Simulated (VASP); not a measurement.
Write the native input for VASP 6.6.1 that does the following.

```
Task                   : single point
Functional             : PBE
Potentials or basis    : VASP PAW PBE potentials, release 64 (Hf_pv, In_d, Si, O)
Cutoff                 : 520 eV
k mesh                 : 4 × 4 × 3
Occupations            : fermi-dirac, width 0.05 eV
Spin                   : no spin polarisation
Dipole correction      : no
Further INCAR settings : ALGO = Normal; EDIFF = 1e-06; NBANDS = 63
```

The structure of HfIn4SiO6 lies in POSCAR:

```
HfIn4SiO6
1.0
    2.7109272930     -4.6956481169      0.0101532793
    2.7109272930      4.6956481169      0.0101532793
   -1.8707589230      0.0000000000      7.3960096333
Hf In Si O
1 4 1 6
Direct
    0.7882104806      0.2117895194      0.0000000000
    0.6212408244      0.3787591756      0.5000000000
    0.4548644695      0.5451355305      0.0000000000
    0.2855256202      0.7144743798      0.5000000000
    0.9578551076      0.0421448924      0.5000000000
    0.1215705409      0.8784294591      0.0000000000
    0.0615546346      0.1134974325      0.8660957346
    0.8865025675      0.9384453654      0.1339042654
    0.7952737058      0.5375798149      0.8660549222
    0.4624201851      0.2047262942      0.1339450778
    0.1525834712      0.6287616075      0.1338340121
    0.3712383925      0.8474165288      0.8661659879
```

The input as run:

INCAR

```
PREC = Accurate ; ENCUT = 520
EDIFF = 1E-6 ; ISMEAR = -1
SIGMA = 0.05 ; LREAL = False
LASPH = True ; NELM = 60
ALGO = Normal ; ISIF = 2
LWAVE = False ; LCHARG = False
GGA = PE ; NBANDS = 63
```

KPOINTS

```
regular mesh
0
Gamma
  4 4 3
```

Potentials or basis: VASP PAW PBE potentials, release 64 (Hf_pv, In_d, Si, O).

Command:

```sh
$ cat potpaw_PBE.64/Hf_pv/POTCAR potpaw_PBE.64/In_d/POTCAR potpaw_PBE.64/Si/POTCAR potpaw_PBE.64/O/POTCAR > POTCAR
$ mpirun -np 1 vasp_std > vasp.out
```

It gave:

* Pressure: -0.4 GPa
* Largest force: 0.137 eV/Å
* Band gap on the k mesh: zero (bands 51 and 52 overlap by 1.15 eV)

Caveat: spin-orbit coupling is left out, which moves the levels of the heavy elements.

It took 2.3 min on 1 thread of AMD EPYC 9R45 96-Core Processor (Zen 5), on a shared host, peak memory 0.37 GiB.
